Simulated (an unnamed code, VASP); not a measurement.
Be2Ga2C3 in VASP and in the unnamed code

File INCAR:

```
SYSTEM = Be2Ga2C3
  ALGO = Normal
  EDIFF = 1E-6
  EDIFFG = -0.04
  ENCUT = 600
  GGA = PE
  IBRION = 2
  ISIF = 3
  ISMEAR = 0
  LASPH = .TRUE.
  LCHARG = .FALSE.
  LREAL = .FALSE.
  LWAVE = .FALSE.
  NELM = 100
  NSW = 90
  PREC = Accurate
  SIGMA = 0.1
```

The input KPOINTS:

```
k-points
0
G
  6 6 4
  0 0 0
```

POSCAR

```
Be2Ga2C3
1.0
    4.3449390600      0.0000000000      0.0000000000
   -2.1724695300      3.7628276100      0.0000000000
    0.0000000000      0.0000000000      6.7050349000
Be Ga C
2 2 3
Direct
    0.3333333300      0.6666666700      0.5000000000
    0.6666666700      0.3333333300      0.5000000000
    0.0000000000      0.0000000000      0.1671258900
    0.0000000000      0.0000000000      0.8328741100
    0.0000000000      0.0000000000      0.5000000000
    0.3333333300      0.6666666700      0.0000000000
    0.6666666700      0.3333333300      0.0000000000
```

Input for the unnamed code:

```yaml
crystal:
  lattice:
    - [4.34493906, 0.0, 0.0]
    - [-2.17246953, 3.76282761, 0.0]
    - [0.0, 0.0, 6.7050349]
  atoms:
    - { symbol: Be, position: [0.33333333, 0.66666667, 0.5] }
    - { symbol: Be, position: [0.66666667, 0.33333333, 0.5] }
    - { symbol: Ga, position: [0.0, 0.0, 0.16712589] }
    - { symbol: Ga, position: [0.0, 0.0, 0.83287411] }
    - { symbol: C, position: [0.0, 0.0, 0.5] }
    - { symbol: C, position: [0.33333333, 0.66666667, 0.0] }
    - { symbol: C, position: [0.66666667, 0.33333333, 0.0] }
basis:
  ecutwfc: 420
kpoints:
  mp_grid: { grid: [6, 6, 4] }
hamiltonian:
  xc: pbe
scf:
  occupations: { method: gaussian, width: 0.1 }
  lower_state_search: "off"
output:
  forces: true
  stress: true
  eigenvalues: true
relax:
  adjacent_minimum: "off"
  f_tol: 0.04
  max_steps: 70
  cell: { stress_tol: 0.4 }
```

Alike in both runs: task relaxation of cell and atoms; functional PBE; k mesh 6 × 6 × 4; occupations gaussian, width 0.1 eV; no spin polarisation.

|  | VASP | unnamed code |
| --- | --- | --- |
| version | VASP 6.6.1 | unnamed code |
| potentials or method | VASP PAW PBE potentials, release 64 (Be, Ga_d, C), cutoff 600 eV | scalar-relativistic, plane waves, PAW |
| valence electrons in the cell | 42 | 42 |

```tsv
	VASP	unnamed code	unnamed code less VASP
gap on the k mesh at the Fermi level, each at its own relaxed structure (eV)	none	none	-
relaxed volume (Å³/atom)	10.84	11.53	+0.690
relaxed cell length with the largest relative difference (Å)	10.567	11.280	+0.7133
```

A gap of «none» marks a metal or a gap that the smearing closes. One of these differences is far larger than is usual between the two programs; its cause wasn't traced.

Noted on VASP's run: the volume moved by over 15 %; too few bands were computed for a metal, which touches its energy and stress.

Cost of the runs:

- unnamed code: 128 s of wall time on 1 thread of an Intel Xeon Platinum 8259CL (Skylake/Cascade Lake), started by `dft run input.yaml --threads 1 --pin off --max-ram 2560MiB --backend cpu --events-out ev --progress --plain --runs-dir out`.

Each run was timed once on a host shared with other jobs, which can slow it. The unnamed code's time covers its whole relaxation, of 24 steps. The unnamed code was a development build.
